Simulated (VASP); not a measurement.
# ZrB2 (P6/mmm) in VASP: further runs

Aim: see how the results for ZrB2 move with the level of theory and the settings. Levels: r2SCAN, r2SCAN+rVV10, PBEsol+D3(BJ). Tasks: single point, relaxation of shape and atoms at fixed volume.

Program: VASP 6.6.1. These are calculated values, not measurements. Logs are shortened: lines on timing, memory, paths and dates and some standing lists are left out, and cuts for length are marked.

### Step 1. The cell of the first run

It takes space group P6/mmm (No. 191, hexagonal). Conventional cell: a = 3.129 Å, b = 3.129 Å, c = 3.492 Å, α = 90.00°, β = 90.00°, γ = 120.00°. Zr (site symmetry 6/mmm) has 12 B at 2.51 Å and 6 Zr at 3.13 Å within 3.3 Å. B (site symmetry -6m2) has 3 B at 1.81 Å within 2.4 Å.

### Step 2. Single point, r2SCAN (volume scaled by 0.96)

The input, POSCAR:

```
ZrB2
1.0
    3.1293504137      0.0000000000      0.0000000000
   -1.5646752068      2.7100969556      0.0000000000
    0.0000000000      0.0000000000      3.4916510021
Zr B
1 2
Direct
    0.0000000000      0.0000000000      0.0000000000
    0.3333333333      0.6666666667      0.5000000000
    0.6666666667      0.3333333333      0.5000000000
```

The input, INCAR.step1:

```
ALGO = Normal ; EDIFF = 1E-4
ENCUT = 520 ; GGA = PE
ISMEAR = 0 ; LASPH = T
LCHARG = F ; LREAL = F
LWAVE = T ; NBANDS = 16
NELM = 80 ; PREC = Accurate
SIGMA = 0.05
```

The input, INCAR.step2:

```
ALGO = Normal ; EDIFF = 1E-6
ENCUT = 520 ; ISIF = 2
ISMEAR = 0 ; ISTART = 1
LASPH = T ; LCHARG = F
LMIXTAU = T ; LREAL = F
LWAVE = F ; METAGGA = R2SCAN
NBANDS = 16 ; NELM = 80
PREC = Accurate ; SIGMA = 0.05
```

The input, KPOINTS:

```
k-points
0
Gamma
  8 8 8
```

Potentials or basis: VASP PAW PBE potentials, release 64 (Zr_sv, B).

Command:

```sh
$ cat potpaw_PBE.64/Zr_sv/POTCAR potpaw_PBE.64/B/POTCAR > POTCAR
$ cp INCAR.step1 INCAR
$ mpirun -np 1 vasp_std > vasp.out
$ cp INCAR.step2 INCAR
$ mpirun -np 1 vasp_std > vasp.out
```

OUTCAR:

```text
EDIFF = 1E-6
   ENCUT = 520
   ISIF = 2
   ISMEAR = 0
   ISTART = 1
   LASPH = T
   LREAL = F
   METAGGA = R2SCAN
   NELM = 80
   PREC = Accurate

 ion  position               nearest neighbor table
   1  0.000  0.000  0.000-   2 2.51   3 2.51   2 2.51   3 2.51   2 2.51   2 2.51   3 2.51   3 2.51
                             3 2.51   3 2.51   2 2.51   2 2.51
   2  0.333  0.667  0.500-   3 1.81   3 1.81   3 1.81   1 2.51   1 2.51   1 2.51   1 2.51   1 2.51
                             1 2.51
   3  0.667  0.333  0.500-   2 1.81   2 1.81   2 1.81   1 2.51   1 2.51   1 2.51   1 2.51   1 2.51
                             1 2.51

  LATTYP: Found a hexagonal cell.
 ALAT       =     3.1293504137
 C/A-ratio  =     1.1157750141

  Lattice vectors:

 A1 = (   3.1293504137,   0.0000000000,   0.0000000000)
 A2 = (  -1.5646752068,   2.7100969556,   0.0000000000)
 A3 = (   0.0000000000,   0.0000000000,   3.4916510021)

Analysis of symmetry for initial positions (statically):
=====================================================================
 Subroutine PRICEL returns:
 Original cell was already a primitive cell.

 Routine SETGRP: Setting up the symmetry group for a
 hexagonal supercell.

 Subroutine GETGRP returns: Found 24 space group operations
 (whereof 24 operations were pure point group operations)
 out of a pool of 24 trial point group operations.

The static configuration has the point symmetry D_6h.

Analysis of symmetry for dynamics (positions and initial velocities):
=====================================================================
 Subroutine PRICEL returns:
 Original cell was already a primitive cell.

 Routine SETGRP: Setting up the symmetry group for a
 hexagonal supercell.

 Subroutine GETGRP returns: Found 24 space group operations
 (whereof 24 operations were pure point group operations)
 out of a pool of 24 trial point group operations.

The dynamic configuration has the point symmetry D_6h.

 Subroutine INISYM returns: Found 24 space group operations
 (whereof 24 operations are pure point group operations),
 and found     1 'primitive' translations

----------------------------------------------------------------------------------------

                                     Primitive cell

  volume of cell :      29.6121

  direct lattice vectors                    reciprocal lattice vectors
     3.129350414  0.000000000  0.000000000     0.319555137  0.184495244  0.000000000
[... 83 lines left out ...]
   LNONCOLLINEAR =      F non collinear calculations
   LSORBIT =      F    spin-orbit coupling
   LASPH  =      T    aspherical Exc in radial PAW
   ENCUT  =  520.0 eV  38.22 Ry    6.18 a.u.   5.82  5.82  6.49*2*pi/ulx,y,z
   NELM   =     80;   NELMIN=  2; NELMDL=  0     # of ELM steps
   EDIFF  = 0.1E-05   stopping-criterion for ELM
   LREAL  =      F    real-space projection
   EDIFFG = 0.1E-04   stopping-criterion for IOM
   NSW    =      0    number of steps for IOM
   IBRION =     -1    ionic relax: 0-MD 1-quasi-New 2-CG
   NFREE  =      0    steps in history (QN), initial steepest desc. (CG)
   ISIF   =      2    stress and relaxation
   ISYM   =      2    0-nonsym 1-usesym 2-fastsym
   POTIM  = 0.5000    time-step for ionic-motion
   TEBEG  =    0.0;   TEEND  =   0.0 temperature during run
   PSTRESS=    0.0 pullay stress
   NELECT =      18.0000    total number of electrons
   NUPDOWN=      -1.0000    fix difference up-down
   EMIN   =  10.00;   EMAX   =-10.00  energy-range for DOS
   EFERMI =   0.00;   METHOD = LEGACY
   ISMEAR =     0;   SIGMA  =   0.05  broadening in eV -4-tet -1-fermi 0-gaus
   EFERMI_NEDOS =   21; number of points for ismear=-14 and -15
   IALGO  =     38    algorithm
   IMIX   =      4    mixing-type and parameters
     AMIX     =   0.40;   BMIX     =  1.00
     AMIX_MAG =   1.60;   BMIX_MAG =  1.00
  volume/ion in A,a.u.               =       9.87        66.61
  Fermi-wavevector in a.u.,A,eV,Ry     =   1.386785  2.620643 26.166342  1.923172
  Thomas-Fermi vector in A             =   2.511068
   LORBIT       =      0    0 simple, 1 ext, 2 COOP (PROOUT), +10 PAW based schemes
   METAGGA = R2SCAN    functional components
   LHFCALC =     F    Hartree Fock is set to
   AEXX    =    0.0000 exact exchange contribution
   IVDW    =     0    specifies the selected vdW correction
   LEPSILON=     F    determine dielectric tensor
   LRPA    =     F    only Hartree local field effects (RPA)
 non-spin polarized calculation
 Gauss-broadening in eV      SIGMA  =   0.05
  energy-cutoff  :      520.00
  volume of cell :       29.61
 maximum number of plane-waves:       816
 NGX is ok and might be reduce to    24
   NGX = 11   NGY = 11   NGZ = 13

 number of electron      18.0000000 magnetization

 Free energy of the ion-electron system (eV)
  ---------------------------------------------------
  ext. energy  EPLUGINS =         0.00000000
  ---------------------------------------------------
  free energy    TOTEN  =       -40.59240693 eV

  energy without entropy =      -40.59175871  energy(sigma->0) =      -40.59208282

 E-fermi :  11.0268     XC(G=0): -13.5747

 val. band max:       10.9030924148   @ k =   0.1250   0.0000   0.3750
 cond. band min:      11.0342168696   @ k =   0.1250   0.1250   0.2500
 fundamental gap:      0.1311244548
 Fermi energy:        11.0267982407

 k-point     1 :       0.0000    0.0000    0.0000
  band No.  band energies     occupation
      1     -39.2093      2.00000
      2     -16.7355      2.00000
      3     -16.0881      2.00000
      4     -16.0881      2.00000
      5      -2.7619      2.00000
      6       8.2062      2.00000
[... 433 lines left out ...]
      3     -16.7365      2.00000
      4     -16.2805      2.00000
      5       0.0747      2.00000
      6       3.3476      2.00000
[... 8 lines left out ...]
     15      20.0383      0.00000
     16      23.7124      0.00000

 [... further k-points ...]
[... 5 lines left out ...]
  --------------------------------------------------------------------------------------
  -------------------------------------------------------------------------------------
  Total        2.0041822      2.0041822      2.0054891      0.0000000      0.0000000     -0.0000000
  in kB      108.4371083    108.4371083    108.5078201      0.0000000      0.0000000     -0.0000000
  external PRESSURE =     108.4606789 kB  Pullay stress =       0.0000000 kB

 VOLUME and BASIS-vectors are now :
 -----------------------------------------------------------------------------
  energy-cutoff  :      520.00
  volume of cell :       29.61
      direct lattice vectors                 reciprocal lattice vectors
     3.129350414  0.000000000  0.000000000     0.319555137  0.184495244  0.000000000
    -1.564675207  2.710096956  0.000000000     0.000000000  0.368990489  0.000000000
     0.000000000  0.000000000  3.491651002     0.000000000  0.000000000  0.286397466

 POSITION                                       TOTAL-FORCE (eV/Angst)
 -----------------------------------------------------------------------------------
      0.00000      0.00000      0.00000        -0.000000     -0.000000      0.000000
     -0.00000      1.80673      1.74583        -0.000000      0.000000      0.000000
      1.56468      0.90337      1.74583         0.000000     -0.000000      0.000000
 -----------------------------------------------------------------------------------
    total drift:                               -0.000000      0.000000     -0.000000

  FREE ENERGIE OF THE ION-ELECTRON SYSTEM (eV)
  ---------------------------------------------------
  free  energy   TOTEN  =       -40.5924069277 eV

  energy  without entropy=      -40.5917587102  energy(sigma->0) =      -40.59208282
```

OUTCAR.step1:

```text
EDIFF = 1E-4
   ENCUT = 520
   GGA = PE
   ISMEAR = 0
[... 686 lines left out ...]
      0.00000      0.00000      0.00000         0.000000      0.000000      0.000000
     -0.00000      1.80673      1.74583        -0.000000      0.000000      0.000000
      1.56468      0.90337      1.74583         0.000000     -0.000000      0.000000
 -----------------------------------------------------------------------------------
    total drift:                               -0.000000      0.000000     -0.000000

  FREE ENERGIE OF THE ION-ELECTRON SYSTEM (eV)
  ---------------------------------------------------
  free  energy   TOTEN  =       -24.9345133765 eV

  energy  without entropy=      -24.9338360286  energy(sigma->0) =      -24.93417470
```

Run time: 1.7 min. Hardware: 1 thread of Intel Xeon 8259CL, shared host; peak memory 0.16 GiB.

What came out:

```
Free energy            : -40.5924 eV
Pressure               : 10.8 GPa
Band gap on the k mesh : zero (band 9 reaches 11.71 eV, above the bottom of band 10 at 11.03 eV)
```

Levels at points of the mesh, in eV from the Fermi level:
| k point | band 7 | band 8 | band 9 | band 10 | band 11 | band 12 |
| --- | --- | --- | --- | --- | --- | --- |
| (0.00, 0.00, 0.00) | -2.82 | -2.72 | -2.56 | 3.83 | 3.83 | 4.67 |
| (0.50, 0.00, 0.00) | -4.25 | -3.31 | -2.86 | 2.39 | 2.59 | 5.45 |
| (0.00, 0.00, 0.50) | -1.03 | -1.03 | 0.41 | 0.41 | 0.93 | 0.93 |
| (0.50, 0.00, 0.50) | -5.00 | -4.48 | -2.13 | 4.21 | 4.44 | 5.86 |

Caveat: the PAW data sets were made with another functional, which shifts forces and pressure a little.

### Step 3. Single point, r2SCAN+rVV10 (volume scaled by 0.96)

The input, POSCAR:

```
ZrB2
1.0
    3.1260894509      0.0000000000      0.0000000000
   -1.5630447254      2.7072728790      0.0000000000
    0.0000000000      0.0000000000      3.4850985553
Zr B
1 2
Direct
    0.0000000000      0.0000000000      0.0000000000
    0.3333333333      0.6666666667      0.5000000000
    0.6666666667      0.3333333333      0.5000000000
```

The input, INCAR.step1:

```
SYSTEM = ZrB2
PREC = Accurate ; ENCUT = 520
ISMEAR = 0 ; SIGMA = 0.05
LREAL = .FALSE. ; LASPH = .TRUE.
NELM = 80 ; NBANDS = 16
GGA = PE ; ALGO = Normal
EDIFF = 1E-4 ; LWAVE = .TRUE.
LCHARG = .FALSE.
```

The input, INCAR.step2:

```
SYSTEM = ZrB2
PREC = Accurate ; ENCUT = 520
EDIFF = 1E-6 ; ISMEAR = 0
SIGMA = 0.05 ; LREAL = .FALSE.
LASPH = .TRUE. ; NELM = 80
ALGO = Normal ; ISIF = 2
LWAVE = .FALSE. ; LCHARG = .TRUE.
METAGGA = R2SCAN ; LMIXTAU = .TRUE.
LUSE_VDW = .TRUE. ; IVDW_NL = 2
BPARAM = 11.95 ; CPARAM = 0.0093
LELF = .TRUE. ; LVHAR = .TRUE.
NBANDS = 16 ; ISTART = 1
```

The input, KPOINTS:

```
Automatic mesh
0
G
  8 8 8
  0 0 0
```

Potentials or basis: VASP PAW PBE potentials, release 64 (Zr_sv, B).

Command:

```sh
$ cat potpaw_PBE.64/Zr_sv/POTCAR potpaw_PBE.64/B/POTCAR > POTCAR
$ cp INCAR.step1 INCAR
$ mpirun -np 1 vasp_std > vasp.out
$ cp INCAR.step2 INCAR
$ mpirun -np 1 vasp_std > vasp.out
```

OUTCAR:

```text
SYSTEM = ZrB2
   PREC = Accurate
   ENCUT = 520
   EDIFF = 1E-6
   ISMEAR = 0
   LREAL = .FALSE.
   LASPH = .TRUE.
   NELM = 80
   ISIF = 2
   METAGGA = R2SCAN
   IVDW_NL = 2
   BPARAM = 11.95
   ISTART = 1

 ion  position               nearest neighbor table
   1  0.000  0.000  0.000-   2 2.51   3 2.51   2 2.51   3 2.51   2 2.51   2 2.51   3 2.51   3 2.51
                             3 2.51   3 2.51   2 2.51   2 2.51
   2  0.333  0.667  0.500-   3 1.80   3 1.80   3 1.80   1 2.51   1 2.51   1 2.51   1 2.51   1 2.51
                             1 2.51
   3  0.667  0.333  0.500-   2 1.80   2 1.80   2 1.80   1 2.51   1 2.51   1 2.51   1 2.51   1 2.51
[... 654 lines left out ...]
 [... further k-points ...]
[... 5 lines left out ...]
  --------------------------------------------------------------------------------------
  -------------------------------------------------------------------------------------
  Total        2.0527842      2.0527842      2.0525171      0.0000000      0.0000000      0.0000000
  in kB      111.5078356    111.5078356    111.4933267      0.0000000      0.0000000      0.0000000
  external PRESSURE =     111.5029993 kB  Pullay stress =       0.0000000 kB

 VOLUME and BASIS-vectors are now :
 -----------------------------------------------------------------------------
  energy-cutoff  :      520.00
  volume of cell :       29.50
      direct lattice vectors                 reciprocal lattice vectors
     3.126089451  0.000000000  0.000000000     0.319888479  0.184687700  0.000000000
    -1.563044725  2.707272879  0.000000000     0.000000000  0.369375399  0.000000000
     0.000000000  0.000000000  3.485098555     0.000000000  0.000000000  0.286935931

 POSITION                                       TOTAL-FORCE (eV/Angst)
 -----------------------------------------------------------------------------------
      0.00000      0.00000      0.00000         0.000000      0.000000      0.000000
     -0.00000      1.80485      1.74255        -0.000000      0.000000      0.000000
      1.56304      0.90242      1.74255         0.000000     -0.000000      0.000000
 -----------------------------------------------------------------------------------
    total drift:                               -0.000000      0.000000      0.000000

  FREE ENERGIE OF THE ION-ELECTRON SYSTEM (eV)
  ---------------------------------------------------
  free  energy   TOTEN  =       -40.3924322271 eV

  energy  without entropy=      -40.3917844155  energy(sigma->0) =      -40.39210832
```

OUTCAR.step1:

```text
SYSTEM = ZrB2
   PREC = Accurate
   ENCUT = 520
   ISMEAR = 0
   LREAL = .FALSE.
   LASPH = .TRUE.
   NELM = 80
[... 684 lines left out ...]
      0.00000      0.00000      0.00000         0.000000     -0.000000      0.000000
     -0.00000      1.80485      1.74255         0.000000     -0.000000      0.000000
      1.56304      0.90242      1.74255        -0.000000      0.000000      0.000000
 -----------------------------------------------------------------------------------
    total drift:                               -0.000000      0.000000      0.000000

  FREE ENERGIE OF THE ION-ELECTRON SYSTEM (eV)
  ---------------------------------------------------
  free  energy   TOTEN  =       -24.9263135471 eV

  energy  without entropy=      -24.9256428285  energy(sigma->0) =      -24.92597819
```

Wall time 2.1 min (1 thread of Intel Xeon 8259CL, shared host); peak memory 0.24 GiB.

What came out:

```yaml
Free_energy: -40.3924 eV
Pressure: 11.2 GPa
Band_gap_on_the_k_mesh: zero (band 9 reaches 11.74 eV, above the bottom of band 10 at 11.07 eV)
```

Levels at points of the mesh, in eV from the Fermi level:
| k point | band 5 | band 6 | band 7 | band 8 | band 9 | band 10 | band 11 | band 12 | band 13 | band 14 |
| --- | --- | --- | --- | --- | --- | --- | --- | --- | --- | --- |
| (0.00, 0.00, 0.00) | -13.81 | -2.83 | -2.83 | -2.74 | -2.55 | 3.86 | 3.86 | 4.71 | 4.71 | 5.25 |
| (0.50, 0.00, 0.00) | -9.71 | -9.21 | -4.26 | -3.31 | -2.88 | 2.41 | 2.61 | 5.49 | 5.60 | 7.06 |
| (0.00, 0.00, 0.50) | -11.55 | -7.50 | -1.03 | -1.03 | 0.41 | 0.41 | 0.94 | 0.94 | 2.13 | 5.42 |
| (0.50, 0.00, 0.50) | -10.84 | -7.56 | -5.02 | -4.50 | -2.12 | 4.25 | 4.46 | 5.90 | 6.96 | 7.22 |

Caveat: the PAW data sets were made with another functional, which shifts forces and pressure a little.

### Step 4. Relaxation of shape and atoms at fixed volume, PBEsol+D3(BJ) (volume scaled by 0.96)

The input, INCAR:

```
SYSTEM = ZrB2
  PREC = Accurate
  ENCUT = 600
  EDIFF = 1E-6
  ISMEAR = 0
  SIGMA = 0.05
  LREAL = .FALSE.
  LASPH = .TRUE.
  NELM = 60
  ALGO = Normal
  ISIF = 4
  LWAVE = .FALSE.
  LCHARG = .FALSE.
  GGA = PS
  IVDW = 12
  IBRION = 2
  NSW = 60
  EDIFFG = -0.01
```

KPOINTS is that of step 3.

The input, POSCAR:

```
ZrB2
1.0
    3.0919931889      0.0000000000      0.0000000000
   -1.5459965944      2.6777446499      0.0000000000
    0.0000000000      0.0000000000      3.4196970224
Zr B
1 2
Direct
    0.0000000000      0.0000000000      0.0000000000
    0.3333333333      0.6666666667      0.5000000000
    0.6666666667      0.3333333333      0.5000000000
```

Command:

```sh
$ cat potpaw_PBE.64/Zr_sv/POTCAR potpaw_PBE.64/B/POTCAR > POTCAR
$ mpirun -np 1 vasp_std > vasp.out
```

Wall time 28 s (1 thread of AMD EPYC 9R45 (Zen 5), shared host); peak memory 0.15 GiB.

Results (log left out):

```yaml
Free_energy: -27.4813 eV
Pressure_after_relaxing: 12.1 GPa
Band_gap_on_the_k_mesh: zero (band 9 reaches 11.90 eV, above the bottom of band 10 at 11.29 eV)
Dispersion_energy_per_atom: -0.396 eV
```

Stress tensor (GPa, compression positive):
```
12.18  0.00  0.00
 0.00 12.18  0.00
 0.00  0.00 11.96
```

Final structure:
```
CELL_PARAMETERS angstrom
3.09199 0.00000 0.00000
-1.54600 2.67774 0.00000
0.00000 0.00000 3.41970
ATOMIC_POSITIONS crystal
Zr 0.00000 0.00000 0.00000
B 0.33333 0.66667 0.50000
B 0.66667 0.33333 0.50000
```

Levels at points of the mesh, in eV from the Fermi level:
| k point | band 5 | band 6 | band 7 | band 8 | band 9 | band 10 | band 11 | band 12 | band 13 |
| --- | --- | --- | --- | --- | --- | --- | --- | --- | --- |
| (0.00, 0.00, 0.00) | -12.98 | -2.76 | -2.76 | -2.71 | -2.12 | 3.86 | 3.86 | 4.78 | 4.78 |
| (0.50, 0.00, 0.00) | -9.24 | -8.38 | -4.06 | -3.06 | -2.87 | 2.52 | 2.63 | 5.53 | 5.69 |
| (0.00, 0.00, 0.50) | -10.54 | -7.10 | -0.93 | -0.93 | 0.34 | 0.34 | 0.92 | 0.92 | 2.25 |
| (0.50, 0.00, 0.50) | -10.22 | -6.92 | -4.86 | -4.34 | -1.69 | 4.36 | 4.58 | 5.99 | 7.25 |

Caveat: the relaxation stopped at its first step, so nothing moved; the PAW data sets were made with another functional, which shifts forces and pressure a little; pairwise dispersion overbinds metals, which lowers pressure and volume.

### Step 5. Summary

| task | level | cell | cutoff (eV) | gap on the mesh (eV) | pressure (GPa) |
| --- | --- | --- | --- | --- | --- |
| single point | r2SCAN | a = 3.129, b = 3.129, c = 3.492 Å, angles 90.0, 90.0, 120.0°, 3 atoms | 520 | none | 10.8 |
| single point | r2SCAN+rVV10 | a = 3.126, b = 3.126, c = 3.485 Å, angles 90.0, 90.0, 120.0°, 3 atoms | 520 | none | 11.2 |
| relaxation of shape and atoms at fixed volume | PBEsol+D3(BJ) | relaxed from a = 3.092, b = 3.092, c = 3.420 Å, angles 90.0, 90.0, 120.0°, 3 atoms | 600 | none | 12.1 |

Alike in all rows: potentials or basis VASP PAW PBE potentials, release 64 (Zr_sv, B); no spin polarisation; k mesh 8 × 8 × 8; smearing gaussian 0.05 eV.

Caveats: the PAW data sets were made with another functional, which shifts forces and pressure a little; the relaxation stopped at its first step, so nothing moved (some runs); pairwise dispersion overbinds metals, which lowers pressure and volume (some runs).

Absolute energies hang on the potentials; compare differences alone.
